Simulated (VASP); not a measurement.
# TeWSe in VASP: single point with PBEsol

Aim: the single point of TeWSe with PBEsol.

All numbers are computed with VASP 6.6.1; they aren't measurements. Logs are shortened: lines on timing, memory, paths and dates and some standing lists are left out, and cuts for length are marked.

## (1) The cell of the first run

The cell holds a slab with vacuum, 3 atoms: a = 3.330 Å, b = 3.330 Å, c = 26.680 Å, α = 90.00°, β = 90.00°, γ = 120.00°.

## (2) Single point, PBEsol

INCAR reads:

```
ALGO = Normal
DIPOL = 0.5 0.5 0.356
EDIFF = 1E-6
ENCUT = 400
GGA = PS
GGA_COMPAT = False
IDIPOL = 3
ISIF = 2
ISMEAR = 0
LASPH = True
LCHARG = False
LDIPOL = True
LREAL = False
LWAVE = False
NBANDS = 20
NELM = 120
NELMDL = -8
PREC = Accurate
SIGMA = 0.04
```

KPOINTS reads:

```
k-points
0
Gamma
  12 12 1
```

POSCAR reads:

```
TeWSe
1.0
    3.3298607089      0.0000000000      0.0000000000
   -1.6649303544      2.8837439650      0.0000000000
    0.0000000000      0.0000000000     26.6800000000
Se W Te
1 1 1
Direct
    0.6666666667      0.3333333333      0.2916293972
    0.3333333333      0.6666666667      0.3530403440
    0.6666666667      0.3333333333      0.4238849696
```

Potentials or basis: VASP PAW PBE potentials, release 64 (Se, W_sv, Te).

Started as:

```console
> cat potpaw_PBE.64/Se/POTCAR potpaw_PBE.64/W_sv/POTCAR potpaw_PBE.64/Te/POTCAR > POTCAR
> mpirun -np 1 vasp_std > vasp.out
```

OUTCAR:

```text
EDIFF = 1E-6
   ENCUT = 400
   GGA = PS
   ISIF = 2
   ISMEAR = 0
   LASPH = True
   LREAL = False
   NELM = 120
   NELMDL = -8
   PREC = Accurate

 ion  position               nearest neighbor table
   1  0.667  0.333  0.292-   2 2.53   2 2.53   2 2.53
   2  0.333  0.667  0.353-   1 2.53   1 2.53   1 2.53   3 2.70   3 2.70   3 2.70
   3  0.667  0.333  0.424-   2 2.70   2 2.70   2 2.70

  LATTYP: Found a hexagonal cell.
 ALAT       =     3.3298607089
 C/A-ratio  =     8.0123471618

  Lattice vectors:

 A1 = (   3.3298607089,   0.0000000000,   0.0000000000)
 A2 = (  -1.6649303544,   2.8837439650,   0.0000000000)
 A3 = (   0.0000000000,   0.0000000000,  26.6800000000)

Analysis of symmetry for initial positions (statically):
=====================================================================
 Subroutine PRICEL returns:
 Original cell was already a primitive cell.

 Routine SETGRP: Setting up the symmetry group for a
 hexagonal supercell.

 Subroutine GETGRP returns: Found  6 space group operations
 (whereof  6 operations were pure point group operations)
 out of a pool of 24 trial point group operations.

The static configuration has the point symmetry C_3v.

Analysis of symmetry for dynamics (positions and initial velocities):
=====================================================================
 Subroutine PRICEL returns:
 Original cell was already a primitive cell.

 Routine SETGRP: Setting up the symmetry group for a
 hexagonal supercell.

 Subroutine GETGRP returns: Found  6 space group operations
 (whereof  6 operations were pure point group operations)
 out of a pool of 24 trial point group operations.

The dynamic configuration has the point symmetry C_3v.

 Subroutine INISYM returns: Found  6 space group operations
 (whereof  6 operations are pure point group operations),
 and found     1 'primitive' translations

----------------------------------------------------------------------------------------

                                     Primitive cell

  volume of cell :     256.1938

  direct lattice vectors                    reciprocal lattice vectors
     3.329860709  0.000000000  0.000000000     0.300312862  0.173385712  0.000000000
    -1.664930354  2.883743965  0.000000000     0.000000000  0.346771424  0.000000000
     0.000000000  0.000000000 26.680000000     0.000000000  0.000000000  0.037481259

  length of vectors
     3.329860709  3.329860709 26.680000000     0.346771424  0.346771424  0.037481259

  position of ions in fractional coordinates (direct lattice)
     0.666666667  0.333333333  0.291629397
     0.333333333  0.666666667  0.353040344
     0.666666667  0.333333333  0.423884970

  ion indices of the primitive-cell ions
   primitive index   ion index
                 1           1
                 2           2
                 3           3

----------------------------------------------------------------------------------------

 KPOINTS: k-points

Automatic generation of k-mesh.
 Grid dimensions read from file:
 generate k-points for:   12   12    1

 Generating k-lattice:

  Cartesian coordinates                     Fractional coordinates (reciprocal lattice)
     0.025026072  0.014448809  0.000000000     0.083333333  0.000000000  0.000000000
     0.000000000  0.028897619  0.000000000     0.000000000  0.083333333  0.000000000
     0.000000000  0.000000000  0.037481259     0.000000000  0.000000000  1.000000000

  Length of vectors
     0.028897619  0.028897619  0.037481259

  Shift w.r.t. Gamma in fractional coordinates (k-lattice)
     0.000000000  0.000000000  0.000000000

 Subroutine IBZKPT returns following result:
 ===========================================

 Found     19 irreducible k-points:

 Following reciprocal coordinates:
            Coordinates               Weight
  0.000000  0.000000  0.000000      1.000000
  0.083333  0.000000  0.000000      6.000000
  0.166667  0.000000  0.000000      6.000000
  0.250000  0.000000  0.000000      6.000000
  0.333333  0.000000  0.000000      6.000000
  0.416667  0.000000  0.000000      6.000000
[... 11 lines left out ...]
  0.333333  0.250000  0.000000     12.000000
  0.333333  0.333333  0.000000      2.000000
   k-points           NKPTS =     19   k-points in BZ     NKDIM =     19   number of bands    NBANDS=     20
   number of dos      NEDOS =    301   number of ions     NIONS =      3
   total plane-waves  NPLWV = 103680
   dimension x,y,z NGX =    24 NGY =   24 NGZ =  180
   dimension x,y,z NGXF=    48 NGYF=   48 NGZF=  360
   ions per type =               1   1   1
   NGX,Y,Z   is equivalent  to a cutoff of  11.98, 11.98, 11.22 a.u.
   NGXF,Y,Z  is equivalent  to a cutoff of  23.96, 23.96, 22.43 a.u.
 SYSTEM =  unknown system
   PREC   = accura    normal or accurate (medium, high low for compatibility)
   ISTART =      0    job   : 0-new  1-cont  2-samecut
   ICHARG =      2    charge: 1-file 2-atom 10-const
   ISPIN  =      1    spin polarized calculation?
   LNONCOLLINEAR =      F non collinear calculations
   LSORBIT =      F    spin-orbit coupling
   LASPH  =      T    aspherical Exc in radial PAW
   ENCUT  =  400.0 eV  29.40 Ry    5.42 a.u.   5.43  5.43 43.51*2*pi/ulx,y,z
   NELM   =    120;   NELMIN=  2; NELMDL= -8     # of ELM steps
   EDIFF  = 0.1E-05   stopping-criterion for ELM
   LREAL  =      F    real-space projection
   EDIFFG = 0.1E-04   stopping-criterion for IOM
   NSW    =      0    number of steps for IOM
   IBRION =     -1    ionic relax: 0-MD 1-quasi-New 2-CG
   NFREE  =      0    steps in history (QN), initial steepest desc. (CG)
   ISIF   =      2    stress and relaxation
   ISYM   =      2    0-nonsym 1-usesym 2-fastsym
   POTIM  = 0.5000    time-step for ionic-motion
   TEBEG  =    0.0;   TEEND  =   0.0 temperature during run
   PSTRESS=    0.0 pullay stress
   NELECT =      26.0000    total number of electrons
   NUPDOWN=      -1.0000    fix difference up-down
   EMIN   =  10.00;   EMAX   =-10.00  energy-range for DOS
   EFERMI =   0.00;   METHOD = LEGACY
   ISMEAR =     0;   SIGMA  =   0.04  broadening in eV -4-tet -1-fermi 0-gaus
   EFERMI_NEDOS =   21; number of points for ismear=-14 and -15
   IALGO  =     38    algorithm
   IMIX   =      4    mixing-type and parameters
     AMIX     =   0.40;   BMIX     =  1.00
     AMIX_MAG =   1.60;   BMIX_MAG =  1.00
  volume/ion in A,a.u.               =      85.40       576.29
  Fermi-wavevector in a.u.,A,eV,Ry     =   0.763618  1.443030  7.933736  0.583113
  Thomas-Fermi vector in A             =   1.863340
   LORBIT       =      0    0 simple, 1 ext, 2 COOP (PROOUT), +10 PAW based schemes
   GGA     = PS    functional components
   LHFCALC =     F    Hartree Fock is set to
   AEXX    =    0.0000 exact exchange contribution
   IVDW    =     0    specifies the selected vdW correction
   LEPSILON=     F    determine dielectric tensor
   LRPA    =     F    only Hartree local field effects (RPA)
 non-spin polarized calculation
 Gauss-broadening in eV      SIGMA  =   0.04
  energy-cutoff  :      400.00
  volume of cell :      256.19
 maximum number of plane-waves:      4737
 NGX is ok and might be reduce to    24
   NGX = 11   NGY = 11   NGZ = 87

 dipolmoment           0.000000      0.000000      0.000004 electrons x Angstroem

 number of electron      25.9999999 magnetization

 dipolmoment           0.000000      0.000000     -0.036284 electrons x Angstroem

 Free energy of the ion-electron system (eV)
  ---------------------------------------------------
  ext. energy  EPLUGINS =         0.00000000
  ---------------------------------------------------
  free energy    TOTEN  =       -22.02758275 eV

  energy without entropy =      -22.02758275  energy(sigma->0) =      -22.02758275

 E-fermi :  -1.5018     XC(G=0):  -3.1837

 val. band max:       -1.8368192864   @ k =   0.3333   0.3333   0.0000
 cond. band min:      -0.3665377352   @ k =   0.1667   0.1667   0.0000
 fundamental gap:      1.4702815512
 Fermi energy:        -1.5018299525

 k-point     1 :       0.0000    0.0000    0.0000
  band No.  band energies     occupation
      1     -75.5914      2.00000
      2     -39.8840      2.00000
      3     -39.7169      2.00000
      4     -39.7169      2.00000
      5     -16.1334      2.00000
      6     -14.7035      2.00000
[... 12 lines left out ...]
     19       2.9788      0.00000
     20       3.1134      0.00000

 k-point     2 :       0.0833    0.0000    0.0000
  band No.  band energies     occupation
      1     -75.5908      2.00000
      2     -39.8813      2.00000
      3     -39.7309      2.00000
      4     -39.7202      2.00000
      5     -16.0325      2.00000
      6     -14.6224      2.00000
[... 12 lines left out ...]
     19       3.1892      0.00000
     20       3.2450      0.00000

 k-point     3 :       0.1667    0.0000    0.0000
  band No.  band energies     occupation
      1     -75.5892      2.00000
      2     -39.8739      2.00000
      3     -39.7686      2.00000
      4     -39.7291      2.00000
      5     -15.7475      2.00000
      6     -14.3794      2.00000
[... 12 lines left out ...]
     19       3.5814      0.00000
     20       3.6302      0.00000

 k-point     4 :       0.2500    0.0000    0.0000
  band No.  band energies     occupation
      1     -75.5870      2.00000
      2     -39.8639      2.00000
      3     -39.8198      2.00000
      4     -39.7413      2.00000
      5     -15.3349      2.00000
      6     -13.9769      2.00000
[... 314 lines left out ...]
 k-point    18 :       0.3333    0.2500    0.0000
  band No.  band energies     occupation
      1     -75.5819      2.00000
      2     -39.8856      2.00000
      3     -39.8399      2.00000
      4     -39.8244      2.00000
      5     -14.2623      2.00000
      6     -12.3113      2.00000
[... 12 lines left out ...]
     19       4.7453      0.00000
     20       5.9646      0.00000

 k-point    19 :       0.3333    0.3333    0.0000
  band No.  band energies     occupation
      1     -75.5816      2.00000
      2     -39.8695      2.00000
      3     -39.8490      2.00000
      4     -39.8386      2.00000
      5     -14.1987      2.00000
      6     -12.1672      2.00000
[... 12 lines left out ...]
     19       4.1933      0.00000
     20       6.3434      0.00000

------------------------ aborting loop because EDIFF is reached ----------------------------------------

 vacuum level on the upper side and lower side of the slab       (xc-potential included)        -0.343         0.326

  FORCE on cell =-STRESS in cart. coord.  units (eV):
  Direction    XX          YY          ZZ          XY          YZ          ZX
  --------------------------------------------------------------------------------------
  -------------------------------------------------------------------------------------
  Total        1.3897295      1.3897295      0.1689969      0.0000000      0.0000000      0.0000000
  in kB        8.6910506      8.6910506      1.0568678      0.0000000      0.0000000      0.0000000
  external PRESSURE =       6.1463230 kB  Pullay stress =       0.0000000 kB

 VOLUME and BASIS-vectors are now :
 -----------------------------------------------------------------------------
  energy-cutoff  :      400.00
  volume of cell :      256.19
      direct lattice vectors                 reciprocal lattice vectors
     3.329860709  0.000000000  0.000000000     0.300312862  0.173385712  0.000000000
    -1.664930354  2.883743965  0.000000000     0.000000000  0.346771424  0.000000000
     0.000000000  0.000000000 26.680000000     0.000000000  0.000000000  0.037481259

 POSITION                                       TOTAL-FORCE (eV/Angst)
 -----------------------------------------------------------------------------------
      1.66493      0.96125      7.78067        -0.000000     -0.000000     -0.057238
     -0.00000      1.92250      9.41912         0.000000      0.000000      0.005035
      1.66493      0.96125     11.30925         0.000000     -0.000000      0.052203
 -----------------------------------------------------------------------------------
    total drift:                                0.000000     -0.000000      0.000124

  FREE ENERGIE OF THE ION-ELECTRON SYSTEM (eV)
  ---------------------------------------------------
  free  energy   TOTEN  =       -22.0275827457 eV

  energy  without entropy=      -22.0275827457  energy(sigma->0) =      -22.02758275

 vacuum level on the upper side and lower side of the slab         2.771         3.453
```

It took 1.8 min on 1 thread of Intel Xeon 8481C, shared host; peak memory 0.34 GiB.

What came out:

| Property | Result |
| --- | --- |
| Free energy | -22.0276 eV |
| Largest force | 0.057 eV/Å |
| Band gap on the k mesh | 1.47 eV (least direct gap 1.70 eV) |

Forces in eV/Å, atoms in the order of the input:
```
Se   0.000  0.000 -0.057
W    0.000  0.000  0.005
Te   0.000  0.000  0.052
```

Caveat: the PAW data sets were made with another functional, which shifts forces and pressure a little; spin-orbit coupling is left out, which moves the levels of the heavy elements.
